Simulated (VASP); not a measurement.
A run of VASP 6.6.1 is set up as follows.

The input INCAR:

```
SYSTEM = Li2O
  ALGO = Normal
  EDIFF = 1E-6
  ENCUT = 750
  GGA = PS
  GGA_COMPAT = .False.
  ISIF = 2
  ISMEAR = -1
  LASPH = .True.
  LCHARG = .False.
  LREAL = .False.
  LWAVE = .False.
  NBANDS = 13
  NELM = 120
  PREC = Accurate
  SIGMA = 0.05
```

The input KPOINTS:

```
k-points
0
Gamma
  10 10 10
  0 0 0
```

The input POSCAR:

```
Li2O
1.0
    0.0000000000      2.3268543819      2.3268543819
    2.3268543819      0.0000000000      2.3268543819
    2.3268543819      2.3268543819      0.0000000000
O Li
1 2
Direct
    0.0000000000      0.0000000000      0.0000000000
    0.2500000000      0.2500000000      0.2500000000
    0.7500000000      0.7500000000      0.7500000000
```

Potentials or basis: VASP PAW PBE potentials, release 64 (O, Li_sv).

The run is started by

```sh
$ cat potpaw_PBE.64/O/POTCAR potpaw_PBE.64/Li_sv/POTCAR > POTCAR
$ mpirun -np 1 vasp_std > vasp.out
```

Question: Predict the band gap on the k mesh.

Answer: 4.78 eV (least direct gap 5.00 eV).

Question: What does it give for the pressure?

Answer: -3.6 GPa.

Caveat: the cell stands under tension; the PAW data sets were made with another functional, which shifts forces and pressure a little. A k mesh can miss the band edges.

Timing: the PBEsol single point behind this (3 atoms in its input) took 22 s of wall time on one MPI rank of Intel Xeon Platinum 8488C (Sapphire Rapids). The host was shared, so the time is rough.
